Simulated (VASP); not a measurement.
# Al32H (a cell with a defect) in VASP: single point with PBE

Aim: the single point of Al32H (a cell with a defect) with PBE.

Program: VASP 6.6.1. These are calculated values, not measurements. Logs are shortened: lines on timing, memory, paths and dates and some standing lists are left out, and cuts for length are marked.

**1. The cell of the first run**

The cell holds a defect, 33 atoms: a = 8.100 Å, b = 8.100 Å, c = 8.100 Å, α = 90.00°, β = 90.00°, γ = 90.00°.

**2. Single point, PBE**

INCAR reads:

```
SYSTEM = Al32H
PREC = Accurate
ENCUT = 400
EDIFF = 1E-6
ISMEAR = -1
SIGMA = 0.05
LREAL = Auto
LASPH = .TRUE.
NELM = 120
ALGO = Normal
ISIF = 2
LWAVE = .FALSE.
LCHARG = .FALSE.
GGA = PE
NBANDS = 70
GGA_COMPAT = .FALSE.
```

KPOINTS reads:

```
regular mesh
0
G
  3 3 3
  0 0 0
```

POSCAR reads:

```
Al32H
1.0
    8.1000000000      0.0000000000      0.0000000000
    0.0000000000      8.1000000000      0.0000000000
    0.0000000000      0.0000000000      8.1000000000
Al H
32 1
Direct
    0.5156041975      0.0032202469      0.0054988889
    0.7521375309      0.2540611111      0.0009546914
    0.7524687654      0.0005116049      0.2534839506
   -0.0034443210      0.0009641975      0.0002164198
    0.2501560494      0.2523267901     -0.0001256790
    0.5001306173      0.5014374074      0.0012671605
    0.7503462963      0.7483974074      0.0011990123
    0.2498106173      0.0009651852      0.2534780247
    0.5001882716      0.2506551852      0.2506574074
    0.7495895062      0.5007123457      0.2518533333
    0.5001549383      0.0008256790      0.5014259259
    0.7490019753      0.2512590123      0.5010297531
    0.7485993827      0.0008269136      0.7498812346
   -0.0001335802      0.5000917284      0.0000660494
    0.2488658025      0.7456113580      0.0011696296
   -0.0001424691      0.2515785185      0.2501695062
    0.2499688889      0.5000911111      0.2501593827
    0.4995040741      0.7511058025      0.2508455556
   -0.0034750617      0.0005120988      0.4975469136
    0.2490772840      0.2540714815      0.4978865432
    0.4999534568      0.5003483951      0.5005919753
    0.7495532099      0.7496553086      0.5004776543
    0.2445167901      0.0032293827      0.7343682716
    0.4989295062      0.2511712346      0.7511007407
    0.7494403704      0.5003479012      0.7500801235
    0.0004506173      0.7496750617      0.2495779012
   -0.0018160494      0.5007125926      0.5004469136
    0.2488344444      0.7483914815      0.4996820988
   -0.0006270370      0.2506556790      0.7498440741
    0.2487716049      0.5014413580      0.7499107407
    0.5009827160      0.7489013580      0.7490514815
   -0.0008183951      0.7511044444      0.7505259259
    0.2963409877     -0.0268009877      0.9536135802
```

Potentials or basis: VASP PAW PBE potentials, release 64 (Al, H).

The run is started by

```console
cat potpaw_PBE.64/Al/POTCAR potpaw_PBE.64/H/POTCAR > POTCAR
mpirun -np 1 vasp_std > vasp.out
```

OUTCAR:

```text
SYSTEM = Al32H
   PREC = Accurate
   ENCUT = 400
   EDIFF = 1E-6
   ISMEAR = -1
   LREAL = Auto
   LASPH = .TRUE.
   NELM = 120
   ISIF = 2
   GGA = PE

 ion  position               nearest neighbor table
   1  0.516  0.003  0.005-  33 1.84   3 2.78   2 2.79  13 2.80   7 2.81   9 2.82  18 2.85  24 2.88
                            31 2.93   8 2.94   5 2.95  15 3.00  23 3.11
   2  0.752  0.254  0.001-   1 2.79  14 2.83  16 2.85  25 2.85  10 2.85   4 2.85  29 2.85   6 2.86
                             9 2.87  24 2.88  13 2.89   3 2.90
   3  0.752  0.001  0.253-   1 2.78  19 2.80   4 2.85  22 2.85  12 2.85  16 2.86  26 2.86  11 2.87
                            18 2.88   9 2.88   7 2.89   2 2.90
   4  0.997  0.001  0.000-   3 2.85   2 2.85  13 2.85   7 2.86  32 2.86  29 2.86  16 2.87  26 2.87
                             5 2.89   8 2.90  15 2.91  23 2.94
   5  0.250  0.252  1.000-  24 2.85  17 2.85  14 2.85  30 2.86   6 2.86  16 2.87  29 2.87   9 2.87
                             4 2.89   8 2.89   1 2.95  23 2.95
   6  0.500  0.501  0.001-  15 2.84   7 2.85  17 2.86   5 2.86  18 2.86   2 2.86  31 2.86  10 2.86
                             9 2.86  24 2.87  25 2.87  30 2.88
   7  0.750  0.748  0.001-   1 2.81   6 2.85  14 2.85  10 2.85  26 2.86   4 2.86  25 2.86  32 2.86
                            18 2.87  31 2.87  13 2.89   3 2.89
   8  0.250  0.001  0.253-  19 2.85  20 2.85  11 2.85  28 2.86  18 2.86   9 2.86  16 2.87  26 2.87
                             5 2.89   4 2.90  15 2.91   1 2.94
   9  0.500  0.251  0.251-   1 2.82  20 2.85  12 2.86  10 2.86  21 2.86  17 2.86   8 2.86   6 2.86
[... 32 lines left out ...]
                            24 2.86  14 2.87  32 2.87   6 2.87
  26  0.000  0.750  0.250-  15 2.85   7 2.86  28 2.86  19 2.86   3 2.86  14 2.86  17 2.86  10 2.86
                            27 2.86   8 2.87   4 2.87  22 2.87
  27  0.998  0.501  0.500-  10 2.85  20 2.85  22 2.85  28 2.85  25 2.85  12 2.86  16 2.86  29 2.86
                            26 2.86  30 2.86  32 2.87  17 2.88
  28  0.249  0.748  0.500-  23 2.81  30 2.85  17 2.85  27 2.85  26 2.86   8 2.86  21 2.86  18 2.86
                            32 2.87  31 2.87  11 2.89  19 2.89
  29  0.999  0.251  0.750-  23 2.82   2 2.85  12 2.86  27 2.86  25 2.86  14 2.86   4 2.86  30 2.86
                            13 2.87   5 2.87  20 2.87  19 2.88
  30  0.249  0.501  0.750-  15 2.84  28 2.85  14 2.86   5 2.86  32 2.86  20 2.86  31 2.86  27 2.86
                            29 2.86  24 2.87  21 2.87   6 2.88
  31  0.501  0.749  0.749-  25 2.85  21 2.85  22 2.85  13 2.86  11 2.86  30 2.86   6 2.86   7 2.87
                            28 2.87  15 2.89   1 2.93  23 2.93
  32  0.999  0.751  0.751-  23 2.85  30 2.86   7 2.86   4 2.86  22 2.86  13 2.87  15 2.87  27 2.87
                            25 2.87  28 2.87  14 2.87  19 2.88
  33  0.296  0.973  0.954-  23 1.84   1 1.84  15 1.92

  LATTYP: Found a simple cubic cell.
 ALAT       =     8.1000000000

  Lattice vectors:

 A1 = (   8.1000000000,   0.0000000000,   0.0000000000)
 A2 = (   0.0000000000,   8.1000000000,   0.0000000000)
 A3 = (   0.0000000000,   0.0000000000,   8.1000000000)

Analysis of symmetry for initial positions (statically):
=====================================================================
 Subroutine PRICEL returns:
 Original cell was already a primitive cell.

 Routine SETGRP: Setting up the symmetry group for a
 simple cubic supercell.

 Subroutine GETGRP returns: Found  1 space group operations
 (whereof  1 operations were pure point group operations)
 out of a pool of 48 trial point group operations.

The static configuration has the point symmetry C_1 .

Analysis of symmetry for dynamics (positions and initial velocities):
=====================================================================
 Subroutine PRICEL returns:
 Original cell was already a primitive cell.

 Routine SETGRP: Setting up the symmetry group for a
 simple cubic supercell.

 Subroutine GETGRP returns: Found  1 space group operations
 (whereof  1 operations were pure point group operations)
 out of a pool of 48 trial point group operations.

The dynamic configuration has the point symmetry C_1 .

 Subroutine INISYM returns: Found  1 space group operations
 (whereof  1 operations are pure point group operations),
 and found     1 'primitive' translations

----------------------------------------------------------------------------------------

                                     Primitive cell

  volume of cell :     531.4410

  direct lattice vectors                    reciprocal lattice vectors
     8.100000000  0.000000000  0.000000000     0.123456790  0.000000000  0.000000000
     0.000000000  8.100000000  0.000000000     0.000000000  0.123456790  0.000000000
     0.000000000  0.000000000  8.100000000     0.000000000  0.000000000  0.123456790

  length of vectors
     8.100000000  8.100000000  8.100000000     0.123456790  0.123456790  0.123456790

  position of ions in fractional coordinates (direct lattice)
     0.515604197  0.003220247  0.005498889
     0.752137531  0.254061111  0.000954691
     0.752468765  0.000511605  0.253483951
     0.996555679  0.000964197  0.000216420
     0.250156049  0.252326790  0.999874321
     0.500130617  0.501437407  0.001267160
[... 25 lines left out ...]
     0.999181605  0.751104444  0.750525926
     0.296340988  0.973199012  0.953613580

  ion indices of the primitive-cell ions
   primitive index   ion index
                 1           1
                 2           2
                 3           3
                 4           4
                 5           5
                 6           6
[... 25 lines left out ...]
                32          32
                33          33

----------------------------------------------------------------------------------------

 KPOINTS: regular mesh

Automatic generation of k-mesh.
 Grid dimensions read from file:
 generate k-points for:    3    3    3

 Generating k-lattice:

  Cartesian coordinates                     Fractional coordinates (reciprocal lattice)
     0.041152263  0.000000000  0.000000000     0.333333333  0.000000000  0.000000000
     0.000000000  0.041152263  0.000000000     0.000000000  0.333333333  0.000000000
     0.000000000  0.000000000  0.041152263     0.000000000  0.000000000  0.333333333

  Length of vectors
     0.041152263  0.041152263  0.041152263

  Shift w.r.t. Gamma in fractional coordinates (k-lattice)
     0.000000000  0.000000000  0.000000000

 Subroutine IBZKPT returns following result:
 ===========================================

 Found     14 irreducible k-points:

 Following reciprocal coordinates:
            Coordinates               Weight
  0.000000  0.000000  0.000000      1.000000
  0.333333  0.000000  0.000000      2.000000
  0.000000  0.333333  0.000000      2.000000
  0.000000  0.000000  0.333333      2.000000
  0.333333  0.333333  0.000000      2.000000
  0.000000  0.333333  0.333333      2.000000
  0.333333  0.000000  0.333333      2.000000
 -0.333333  0.333333  0.000000      2.000000
 -0.333333  0.000000  0.333333      2.000000
  0.000000 -0.333333  0.333333      2.000000
  0.333333  0.333333  0.333333      2.000000
 -0.333333  0.333333  0.333333      2.000000
 -0.333333 -0.333333  0.333333      2.000000
  0.333333 -0.333333  0.333333      2.000000
   k-points           NKPTS =     14   k-points in BZ     NKDIM =     14   number of bands    NBANDS=     70
   number of dos      NEDOS =    301   number of ions     NIONS =     33
   total plane-waves  NPLWV = 157464
   dimension x,y,z NGX =    54 NGY =   54 NGZ =   54
   dimension x,y,z NGXF=   108 NGYF=  108 NGZF=  108
   ions per type =              32   1
   NGX,Y,Z   is equivalent  to a cutoff of  11.08, 11.08, 11.08 a.u.
   NGXF,Y,Z  is equivalent  to a cutoff of  22.17, 22.17, 22.17 a.u.
 SYSTEM =  Al32H
   PREC   = accura    normal or accurate (medium, high low for compatibility)
   ISTART =      0    job   : 0-new  1-cont  2-samecut
   ICHARG =      2    charge: 1-file 2-atom 10-const
   ISPIN  =      1    spin polarized calculation?
   LNONCOLLINEAR =      F non collinear calculations
   LSORBIT =      F    spin-orbit coupling
   LASPH  =      T    aspherical Exc in radial PAW
   ENCUT  =  400.0 eV  29.40 Ry    5.42 a.u.  13.21 13.21 13.21*2*pi/ulx,y,z
   NELM   =    120;   NELMIN=  2; NELMDL= -5     # of ELM steps
   EDIFF  = 0.1E-05   stopping-criterion for ELM
   LREAL  =      T    real-space projection
   EDIFFG = 0.1E-04   stopping-criterion for IOM
   NSW    =      0    number of steps for IOM
   IBRION =     -1    ionic relax: 0-MD 1-quasi-New 2-CG
   NFREE  =      0    steps in history (QN), initial steepest desc. (CG)
   ISIF   =      2    stress and relaxation
   ISYM   =      2    0-nonsym 1-usesym 2-fastsym
   POTIM  = 0.5000    time-step for ionic-motion
   TEBEG  =    0.0;   TEEND  =   0.0 temperature during run
   PSTRESS=    0.0 pullay stress
   NELECT =      97.0000    total number of electrons
   NUPDOWN=      -1.0000    fix difference up-down
   EMIN   =  10.00;   EMAX   =-10.00  energy-range for DOS
   EFERMI =   0.00;   METHOD = LEGACY
   ISMEAR =    -1;   SIGMA  =   0.05  broadening in eV -4-tet -1-fermi 0-gaus
   EFERMI_NEDOS =   21; number of points for ismear=-14 and -15
   IALGO  =     38    algorithm
   IMIX   =      4    mixing-type and parameters
     AMIX     =   0.40;   BMIX     =  1.00
     AMIX_MAG =   1.60;   BMIX_MAG =  1.00
  volume/ion in A,a.u.               =      16.10       108.68
  Fermi-wavevector in a.u.,A,eV,Ry     =   0.928639  1.754874 11.733269  0.862371
  Thomas-Fermi vector in A             =   2.054837
   LORBIT       =      0    0 simple, 1 ext, 2 COOP (PROOUT), +10 PAW based schemes
   GGA     = PE    functional components
   LHFCALC =     F    Hartree Fock is set to
   AEXX    =    0.0000 exact exchange contribution
   IVDW    =     0    specifies the selected vdW correction
   LEPSILON=     F    determine dielectric tensor
   LRPA    =     F    only Hartree local field effects (RPA)
 non-spin polarized calculation
  energy-cutoff  :      400.00
  volume of cell :      531.44
 maximum number of plane-waves:      9771
 NGX is ok and might be reduce to    54

 number of electron      97.0000001 magnetization

 Free energy of the ion-electron system (eV)
  ---------------------------------------------------
  ext. energy  EPLUGINS =         0.00000000
  ---------------------------------------------------
  free energy    TOTEN  =      -123.20976396 eV

  energy without entropy =     -123.15339633  energy(sigma->0) =     -123.18158015

 E-fermi :   7.8450     XC(G=0): -10.1948

 val. band max:        7.7244480244   @ k =   0.3333   0.3333   0.3333
 cond. band min:       7.8939281684   @ k =   0.0000   0.3333   0.0000
 fundamental gap:      0.1694801440
 Fermi energy:         7.8449893841

 k-point     1 :       0.0000    0.0000    0.0000
  band No.  band energies     occupation
      1      -3.2668      2.00000
      2      -1.5828      2.00000
      3      -0.9458      2.00000
      4      -0.9357      2.00000
      5      -0.8994      2.00000
      6      -0.8983      2.00000
[... 871 lines left out ...]
     59       9.7556      0.00000
     60       9.7630      0.00000
 [bands above 60 left out]

------------------------ aborting loop because EDIFF is reached ----------------------------------------

  FORCE on cell =-STRESS in cart. coord.  units (eV):
  Direction    XX          YY          ZZ          XY          YZ          ZX
  --------------------------------------------------------------------------------------
  -------------------------------------------------------------------------------------
  Total        1.0968687      0.5529250      1.0967000      0.1683779     -0.1674429      0.4166044
  in kB        3.3068170      1.6669469      3.3063084      0.5076221     -0.5048034      1.2559704
  external PRESSURE =       2.7600241 kB  Pullay stress =       0.0000000 kB

 VOLUME and BASIS-vectors are now :
 -----------------------------------------------------------------------------
  energy-cutoff  :      400.00
  volume of cell :      531.44
      direct lattice vectors                 reciprocal lattice vectors
     8.100000000  0.000000000  0.000000000     0.123456790  0.000000000  0.000000000
     0.000000000  8.100000000  0.000000000     0.000000000  0.123456790  0.000000000
     0.000000000  0.000000000  8.100000000     0.000000000  0.000000000  0.123456790

 POSITION                                       TOTAL-FORCE (eV/Angst)
 -----------------------------------------------------------------------------------
      4.17639      0.02608      0.04454        -0.016602     -0.007043     -0.030079
      6.09231      2.05789      0.00773        -0.001979     -0.002969     -0.007119
      6.09500      0.00414      2.05322        -0.003546      0.002471     -0.008755
      8.07210      0.00781      0.00175         0.001272      0.000893     -0.000632
      2.02626      2.04385      8.09898        -0.001144      0.010167      0.000934
      4.05106      4.06164      0.01026         0.006988     -0.001469     -0.003695
[... 25 lines left out ...]
      8.09337      6.08395      6.07926         0.004366      0.005217      0.000122
      2.40036      7.88291      7.72427        -0.102222      0.004024      0.102504
 -----------------------------------------------------------------------------------
    total drift:                               -0.000502      0.002651      0.003336

  FREE ENERGIE OF THE ION-ELECTRON SYSTEM (eV)
  ---------------------------------------------------
  free  energy   TOTEN  =      -123.2097639644 eV

  energy  without entropy=     -123.1533963267  energy(sigma->0) =     -123.18158015
```

Run time: 11 min. Hardware: 1 thread of Oxide Virtual Turin-like, shared host; peak memory 0.46 GiB.

Results:

| Quantity | Value |
| --- | --- |
| Free energy | -123.2098 eV |
| Pressure | 0.3 GPa |
| Largest force | 0.145 eV/Å |
| Band gap on the k mesh | zero (an odd number of electrons rules out a gap without spin polarisation) |

Forces on the atoms (eV/Å):
```
Al  -0.017 -0.007 -0.030
Al  -0.002 -0.003 -0.007
Al  -0.004  0.002 -0.009
Al   0.001  0.001 -0.001
Al  -0.001  0.010  0.001
Al   0.007 -0.001 -0.004
Al  -0.002  0.004 -0.004
Al   0.000  0.001  0.000
Al   0.003 -0.004 -0.011
Al   0.002  0.002 -0.003
Al   0.009  0.005 -0.010
Al   0.005  0.004 -0.006
Al   0.009  0.005 -0.009
Al  -0.009 -0.005 -0.003
Al  -0.001 -0.036  0.001
Al  -0.001  0.002  0.001
Al   0.002 -0.005  0.010
Al   0.000  0.005 -0.004
Al   0.010  0.003  0.004
Al   0.007 -0.003  0.003
Al   0.007  0.003 -0.007
Al   0.004  0.003 -0.004
Al   0.030 -0.008  0.017
Al   0.005  0.002 -0.004
Al   0.006  0.003 -0.006
Al   0.002  0.005 -0.002
Al   0.004  0.003 -0.003
Al   0.003  0.004  0.002
Al   0.012 -0.004 -0.003
Al   0.003 -0.002 -0.007
Al   0.003  0.002 -0.004
Al   0.004  0.005  0.000
H   -0.102  0.004  0.103
```

The gap in the log of VASP goes by the Fermi energy; the results here count the filled bands.